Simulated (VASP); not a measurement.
# Rb2TeP2 (Pmmm) in VASP: further runs

Rb2TeP2 is run at these levels: PBE; tasks: relaxation of cell and atoms.

All numbers are computed with VASP 6.6.1; they aren't measurements. Logs are shortened: lines on timing, memory, paths and dates and some standing lists are left out, and cuts for length are marked.

**1. The cell of the first run**

The structure is orthorhombic, space group Pmmm (No. 47). The conventional cell has a = 4.001 Å, b = 4.377 Å, c = 8.714 Å, α = 90.00°, β = 90.00°, γ = 90.00°. Rb (site symmetry mm2) has 4 P at 2.92 Å and 2 Te at 3.38 Å and 1 Rb at 3.55 Å within 3.8 Å. Within 4.5 Å of Te (site symmetry mmm) lie 4 Rb at 3.38 Å and 4 Te at 4.00 to 4.38 Å and 4 P at 4.42 Å. P (site symmetry 2mm) has 1 P at 1.54 Å within 2.1 Å.

The cell was generated, and may not be a known phase.

**2. Relaxation of cell and atoms, PBE**

File INCAR:

```
SYSTEM = Rb2TeP2
PREC = Accurate ; ENCUT = 510
EDIFF = 1E-7 ; ISMEAR = 0
SIGMA = 0.1 ; LREAL = .FALSE.
LASPH = .TRUE. ; NELM = 300
ALGO = All ; ISIF = 3
LWAVE = .FALSE. ; LCHARG = .FALSE.
GGA = PE ; IBRION = 2
NSW = 90 ; EDIFFG = -0.04
GGA_COMPAT = .FALSE. ; NELMIN = 4
ISEARCH = 1 ; KPAR = 4
```

File KPOINTS:

```
Automatic mesh
0
G
  4 4 2
  0 0 0
```

File POSCAR:

```
Rb2TeP2
1.0
    4.0009103400      0.0000000000      0.0000000000
    0.0000000000      4.3769884300      0.0000000000
    0.0000000000      0.0000000000      8.7141965400
Rb Te P
2 1 2
Direct
    0.0000000000      0.5000000000      0.2039310300
    0.0000000000      0.5000000000      0.7960689700
    0.0000000000      0.0000000000      0.5000000000
    0.8073331600      0.0000000000      0.0000000000
    0.1926668400      0.0000000000      0.0000000000
```

Potentials or basis: VASP PAW PBE potentials, release 64 (Rb_sv, Te, P).

On the command line:

```sh
$ cat potpaw_PBE.64/Rb_sv/POTCAR potpaw_PBE.64/Te/POTCAR potpaw_PBE.64/P/POTCAR > POTCAR
$ mpirun -np 4 vasp_std > vasp.out
```

OUTCAR:

```text
SYSTEM = Rb2TeP2
   PREC = Accurate
   ENCUT = 510
   EDIFF = 1E-7
   ISMEAR = 0
   LREAL = .FALSE.
   LASPH = .TRUE.
   NELM = 300
   ISIF = 3
   GGA = PE
   IBRION = 2
   NSW = 90
   EDIFFG = -0.04
   NELMIN = 4

 ion  position               nearest neighbor table
   1  0.000  0.500  0.204-   4 2.92   5 2.92   4 2.92   5 2.92   3 3.38   3 3.38   2 3.55   4 4.29
                             4 4.29   5 4.29   5 4.29   2 5.16   2 5.35   2 5.35   2 5.64   2 5.64
   2  0.000  0.500  0.796-   4 2.92   5 2.92   4 2.92   5 2.92   3 3.38   3 3.38   1 3.55   4 4.29
                             4 4.29   5 4.29   5 4.29   1 5.16   1 5.35   1 5.35   1 5.64   1 5.64
   3  0.000  0.000  0.500-   1 3.38   2 3.38   1 3.38   2 3.38
   4  0.807  0.000  0.000-   5 1.54   5 2.46   1 2.92   1 2.92   2 2.92   2 2.92   2 4.29   1 4.29
                             1 4.29   2 4.29
   5  0.193  0.000  0.000-   4 1.54   4 2.46   2 2.92   1 2.92   1 2.92   2 2.92   1 4.29   1 4.29
                             2 4.29   2 4.29

  LATTYP: Found a simple orthorhombic cell.
 ALAT       =     4.0009103400
 B/A-ratio  =     1.0939981299
 C/A-ratio  =     2.1780534427

  Lattice vectors:

 A1 = (   4.0009103400,   0.0000000000,   0.0000000000)
 A2 = (   0.0000000000,   4.3769884300,   0.0000000000)
 A3 = (   0.0000000000,   0.0000000000,   8.7141965400)

Analysis of symmetry for initial positions (statically):
=====================================================================
 Subroutine PRICEL returns:
 Original cell was already a primitive cell.

 Routine SETGRP: Setting up the symmetry group for a
 simple orthorhombic supercell.

 Subroutine GETGRP returns: Found  8 space group operations
 (whereof  8 operations were pure point group operations)
 out of a pool of  8 trial point group operations.

The static configuration has the point symmetry D_2h.

Analysis of symmetry for dynamics (positions and initial velocities):
=====================================================================
 Subroutine PRICEL returns:
 Original cell was already a primitive cell.

 Routine SETGRP: Setting up the symmetry group for a
 simple orthorhombic supercell.

 Subroutine GETGRP returns: Found  8 space group operations
 (whereof  8 operations were pure point group operations)
 out of a pool of  8 trial point group operations.

The dynamic configuration has the point symmetry D_2h.

 Subroutine INISYM returns: Found  8 space group operations
 (whereof  8 operations are pure point group operations),
 and found     1 'primitive' translations

----------------------------------------------------------------------------------------

[... 110 lines left out ...]
     AMIX     =   0.40;   BMIX     =  1.00
     AMIX_MAG =   1.60;   BMIX_MAG =  1.00
  volume/ion in A,a.u.               =      30.52       205.96
  Fermi-wavevector in a.u.,A,eV,Ry     =   0.992462  1.875481 13.401481  0.984981
  Thomas-Fermi vector in A             =   2.124276
   LORBIT       =      0    0 simple, 1 ext, 2 COOP (PROOUT), +10 PAW based schemes
   GGA     = PE    functional components
   LHFCALC =     F    Hartree Fock is set to
   AEXX    =    0.0000 exact exchange contribution
   IVDW    =     0    specifies the selected vdW correction
   LEPSILON=     F    determine dielectric tensor
   LRPA    =     F    only Hartree local field effects (RPA)
 conjugate gradient relaxation of ions
 non-spin polarized calculation
 Gauss-broadening in eV      SIGMA  =   0.10
  energy-cutoff  :      510.00
  volume of cell :      152.60
 maximum number of plane-waves:      4036
 NGX is ok and might be reduce to    30

--------------------------------------- Ionic step        1  -------------------------------------------

 number of electron      34.0000001 magnetization

 Free energy of the ion-electron system (eV)
  ---------------------------------------------------
  ext. energy  EPLUGINS =         0.00000000
  ---------------------------------------------------
  free energy    TOTEN  =        -8.64870768 eV

  energy without entropy =       -8.63386955  energy(sigma->0) =       -8.64128862

------------------------ aborting loop because EDIFF is reached ----------------------------------------

  FORCE on cell =-STRESS in cart. coord.  units (eV):
  Direction    XX          YY          ZZ          XY          YZ          ZX
  --------------------------------------------------------------------------------------
  -------------------------------------------------------------------------------------
  Total       52.7305351     14.3467246     11.7627525      0.0000000      0.0000000      0.0000000
  in kB      553.6192630    150.6266357    123.4974456      0.0000000      0.0000000      0.0000000
  external PRESSURE =     275.9144481 kB  Pullay stress =       0.0000000 kB
[... 98 lines left out ...]
  FREE ENERGIE OF THE ION-ELECTRON SYSTEM (eV)
  ---------------------------------------------------
  free  energy   TOTEN  =         5.2549834486 eV

  energy  without entropy=        5.3743755715  energy(sigma->0) =        5.31467951

 E-fermi :   0.2260     XC(G=0):  -6.3218

 val. band max:        0.2227079666   @ k =   0.5000   0.5000   0.0000
 cond. band min:       0.2473497681   @ k =   0.0000   0.0000   0.0000
 fundamental gap:      0.0246418014
 Fermi energy:         0.2259604150

 k-point     1 :       0.0000    0.0000    0.0000
  band No.  band energies     occupation
      1     -26.8289      2.00000
      2     -26.8272      2.00000
      3     -12.3461      2.00000
      4     -11.0764      2.00000
      5     -11.0038      2.00000
      6     -10.9983      2.00000
[... 421 lines left out ...]
     20       3.6834      0.00000
     21       6.1490      0.00000

[... ionic steps 4 to 40 ...]

--------------------------------------- Ionic step       41  -------------------------------------------

 number of electron      34.0000013 magnetization

------------------------ aborting loop because EDIFF is reached ----------------------------------------
[... 73 lines left out ...]
--------------------------------------- Ionic step       43  -------------------------------------------

 number of electron      34.0000009 magnetization

 Free energy of the ion-electron system (eV)
  ---------------------------------------------------
  ext. energy  EPLUGINS =         0.00000000
  ---------------------------------------------------
  free energy    TOTEN  =       -16.31079545 eV

  energy without entropy =      -16.28469005  energy(sigma->0) =      -16.29774275

 E-fermi :  -0.1448     XC(G=0):  -6.1296

 val. band max:       -0.1492419515   @ k =   0.5000   0.0000   0.0000
 cond. band min:      -0.1150150655   @ k =   0.5000   0.2500   0.5000
 fundamental gap:      0.0342268860
 Fermi energy:        -0.1447868009

 k-point     1 :       0.0000    0.0000    0.0000
  band No.  band energies     occupation
      1     -27.1054      2.00000
      2     -27.1038      2.00000
      3     -12.6400      2.00000
      4     -11.2854      2.00000
      5     -11.2784      2.00000
      6     -11.2366      2.00000
[... 453 lines left out ...]
  FREE ENERGIE OF THE ION-ELECTRON SYSTEM (eV)
  ---------------------------------------------------
  free  energy   TOTEN  =       -16.3107954454 eV

  energy  without entropy=      -16.2846898854  energy(sigma->0) =      -16.29774267

 reached required accuracy - stopping structural energy minimisation
```

OSZICAR:

```text
N       E                     dE             d eps       ncg     rms           ort
DAV:   1     0.214326105572E+03    0.21433E+03   -0.14938E+04   378   0.138E+03
DAV:   2     0.397297827403E+01   -0.21035E+03   -0.20550E+03   378   0.251E+02
DAV:   3    -0.112985692117E+02   -0.15272E+02   -0.15069E+02   378   0.691E+01
DAV:   4    -0.117559015913E+02   -0.45733E+00   -0.45644E+00   378   0.113E+01
[... 645 lines left out ...]
CGA: 103    -0.103842562219E+02   -0.68222E-07   -0.75284E-07   378   0.293E-05   0.822E-07
CGA: 104    -0.103842567459E+02   -0.52409E-06   -0.51015E-06   378   0.627E-06   0.382E-06
 trl 105    -0.103842568848E+02   -0.13890E-06   -0.14623E-06   378   0.709E-06   0.149E-06
CGA: 106    -0.103842568867E+02   -0.14075E-06   -0.14623E-06   378   0.680E-05  -0.131E-09
CGA: 107    -0.103842571643E+02   -0.27757E-06   -0.29961E-06   378   0.970E-06   0.249E-06
CGA: 10
```

Wall time 42 min (4 MPI ranks of Intel Xeon Platinum 8488C (Sapphire Rapids), shared host); peak memory 0.31 GiB.

Results:

- Free energy: -16.3108 eV
- Relaxed volume: 54.73 Å³/atom
- Relaxed cell: a = 5.193 Å, b = 5.154 Å, c = 10.224 Å, α = 90.00°, β = 90.00°, γ = 90.00°
- Space group after relaxing (to 0.1 Å): Pmmm (No. 47)
- Pressure after relaxing: 0.0 GPa
- Largest force after relaxing: 0.034 eV/Å
- Band gap on the k mesh: zero (bands 17 and 18 overlap by 0.42 eV)

Forces in eV/Å, atoms in the order of the input:
```
Rb   0.000  0.000  0.034
Rb   0.000  0.000 -0.034
Te   0.000  0.000  0.000
P   -0.029  0.000  0.000
P    0.029  0.000  0.000
```

Final structure:
```
CELL_PARAMETERS angstrom
5.19319 0.00000 0.00000
0.00000 5.15373 0.00000
0.00000 0.00000 10.22359
ATOMIC_POSITIONS crystal
Rb 0.00000 0.50000 0.26265
Rb 0.00000 0.50000 0.73735
Te 0.00000 0.00000 0.50000
P 0.81134 0.00000 0.00000
P 0.18866 0.00000 0.00000
```

Caveat: the k points lie up to 0.31 Å⁻¹ apart in the final cell; the volume moved by over 15 % at a fixed basis, so the end points are rough; spin-orbit coupling is left out, which moves the levels of the heavy elements.

**3. Relaxation of cell and atoms, PBE**

This run uses another cell than the first one, of 43.40 Å³/atom.

File INCAR:

```
PREC = Accurate ; ENCUT = 600
EDIFF = 1E-7 ; ISMEAR = 0
SIGMA = 0.1 ; LREAL = F
LASPH = T ; NELM = 60
ALGO = Fast ; ISIF = 3
LWAVE = F ; LCHARG = F
GGA = PE ; IBRION = 2
NSW = 100 ; EDIFFG = -0.01
```

File KPOINTS:

```
regular mesh
0
Gamma
  10 8 4
```

File POSCAR:

```
Rb2TeP2
1.0
    4.3285175976      0.0000000000      0.0000000000
    0.0000000000      5.0047865435      0.0000000000
    0.0000000000      0.0000000000     10.0158742030
Rb Te P
2 1 2
Direct
    0.0000000000      0.5000000000      0.2556885840
    0.0000000000      0.5000000000      0.7443114160
    0.0000000000      0.0000000000      0.5000000000
    0.7492833072      0.0000000000      0.0000000000
    0.2507166928      0.0000000000      0.0000000000
```

Potentials or basis: VASP PAW PBE potentials, release 64 (Rb_sv, Te, P).

On the command line:

```sh
$ cat potpaw_PBE.64/Rb_sv/POTCAR potpaw_PBE.64/Te/POTCAR potpaw_PBE.64/P/POTCAR > POTCAR
$ mpirun -np 1 vasp_std > vasp.out
```

Run time: 2 h. Hardware: 1 thread of AMD EPYC 9755, shared host; peak memory 0.77 GiB.

The run converged. Its results:

- Free energy: -16.6425 eV
- Relaxed volume: 43.89 Å³/atom
- Relaxed cell: a = 4.303 Å, b = 5.044 Å, c = 10.110 Å, α = 90.00°, β = 90.00°, γ = 90.00°
- Space group after relaxing (to 0.1 Å): Pmmm (No. 47)
- Energy gained by relaxing: 2.8 meV/atom
- Ionic steps: 19
- Pressure after relaxing: 0.0 GPa
- Largest force after relaxing: 0.004 eV/Å
- Band gap on the k mesh: zero (bands 17 and 18 overlap by 1.12 eV)

Forces on the atoms (eV/Å):
```
Rb   0.000  0.000  0.003
Rb   0.000  0.000 -0.003
Te   0.000  0.000  0.000
P   -0.004  0.000  0.000
P    0.004  0.000  0.000
```

The path:
```tsv
step	energy change (eV)	largest force (eV/Å)	pressure (GPa)	volume (Å³)
1	0.0000	0.1220	0.09	216.98
2	-0.0093	0.0756	0.26	217.71
3	-0.0093	0.0768	0.25	217.69
4	-0.0120	0.0523	0.05	220.00
5	-0.0123	0.0425	-0.03	220.98
6	-0.0125	0.0392	-0.03	220.90
7	-0.0129	0.0521	-0.02	220.68
8	-0.0125	0.1553	0.01	220.23
9	-0.0130	0.0798	-0.01	220.55
10	-0.0131	0.0758	-0.01	220.51
11	-0.0133	0.0640	-0.02	220.40
12	-0.0137	0.0405	-0.03	220.17
13	-0.0139	0.0066	-0.04	219.72
14	-0.0139	0.0060	-0.04	219.82
15	-0.0139	0.0116	-0.04	219.89
16	-0.0139	0.0082	-0.04	219.86
17	-0.0139	0.0061	-0.04	219.84
18	-0.0139	0.0032	-0.02	219.66
19	-0.0140	0.0040	-0.01	219.47
```

Final structure:
```
Rb Te P
1.0
     4.30344    0.00000    0.00000
     0.00000    5.04447    0.00000
     0.00000    0.00000   10.10964
Rb Te P
2 1 2
Direct
  0.00000 0.50000 0.25075
  0.00000 0.50000 0.74925
  0.00000 0.00000 0.50000
  0.74957 0.00000 0.00000
  0.25043 0.00000 0.00000
```

Levels at points of the mesh, in eV from the Fermi level:
```csv
k point,band 15,band 16,band 17,band 18,band 19,band 20
"(0.00, 0.00, 0.00)",-0.72,-0.22,0.75,1.69,2.45,2.61
"(0.50, 0.00, 0.00)",-1.31,-1.29,-0.21,0.10,2.43,2.62
"(0.00, 0.50, 0.00)",-1.05,-0.57,0.83,2.24,2.40,2.82
"(0.50, 0.50, 0.00)",-1.51,-1.14,-0.54,-0.20,2.68,2.88
"(0.00, 0.00, 0.50)",-0.94,-0.23,0.75,2.24,2.45,2.61
"(0.50, 0.00, 0.50)",-1.29,-1.26,-0.44,0.08,2.43,2.70
"(0.00, 0.50, 0.50)",-1.10,-0.60,0.82,2.24,2.42,3.12
"(0.50, 0.50, 0.50)",-1.51,-1.05,-0.60,-0.20,2.58,2.88
```

Caveat: spin-orbit coupling is left out, which moves the levels of the heavy elements.

The gap in the log of VASP goes by the Fermi energy; the results here count the filled bands.